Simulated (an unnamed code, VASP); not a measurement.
One calculation of CsSnI3, two programs

```
CELL_PARAMETERS angstrom
6.20570 0.00000 0.00000
0.00000 6.20570 0.00000
0.00000 0.00000 6.20570
ATOMIC_POSITIONS crystal
Cs 0.00000 0.00000 0.00000
I 0.50000 0.50000 0.00000
I 0.50000 0.00000 0.50000
I 0.00000 0.50000 0.50000
Sn 0.50000 0.50000 0.50000
```

Alike in both runs: task relaxation of cell and atoms; functional RPBE; dispersion D3(BJ); k mesh 5 × 5 × 5; occupations fermi-dirac, width 0.05 eV; no spin polarisation.

```csv
,VASP,unnamed code
version,VASP 6.6.1,unnamed code
potentials or method,"VASP PAW PBE potentials, release 64 (Cs_sv, I, Sn_d)",unnamed-code PAW
plane-wave cutoff (eV),600,420
valence electrons in the cell,44,74
```

|  | VASP | unnamed code | unnamed code less VASP |
| --- | --- | --- | --- |
| gap on the k mesh at the Fermi level, each at its own relaxed structure (eV) | 1.55 | 1.55 | +0.005 |
| relaxed volume (Å³/atom) | 36.68 | 36.72 | +0.040 |
| relaxed cell length with the largest relative difference (Å) | 5.681 | 5.683 | +0.0021 |

VASP's potentials were made for PBE, not for RPBE. VASP's potentials hold 44 valence electrons a cell and the unnamed code's 74, so a difference there can come from the potentials and not from the codes.

Neither program's run includes spin-orbit coupling. Noted on VASP's run: the volume moved by over 15 %. Noted on the unnamed code's run: the volume moved by over 15 %; odd divisions of the mesh miss points on the zone boundary, where band edges often lie, so the gap on the mesh can be too wide; the plane-wave basis is chosen anew once the cell has moved, so the energies of steps on either side of that aren't comparable.

How long it took:

- unnamed code: 8.1 s of wall time on 2 threads of an AMD EPYC 9R45 (Zen 5), started by `dft run input.yaml --threads 2 --pin off --max-ram 5632MiB --backend cpu --events-out ev --progress --plain --runs-dir out`.

Each time is that of a single run on a shared host, so it is rough. The unnamed code's time covers its whole relaxation, of 6 steps. The unnamed code was a development build. These times show the scale of the cost.
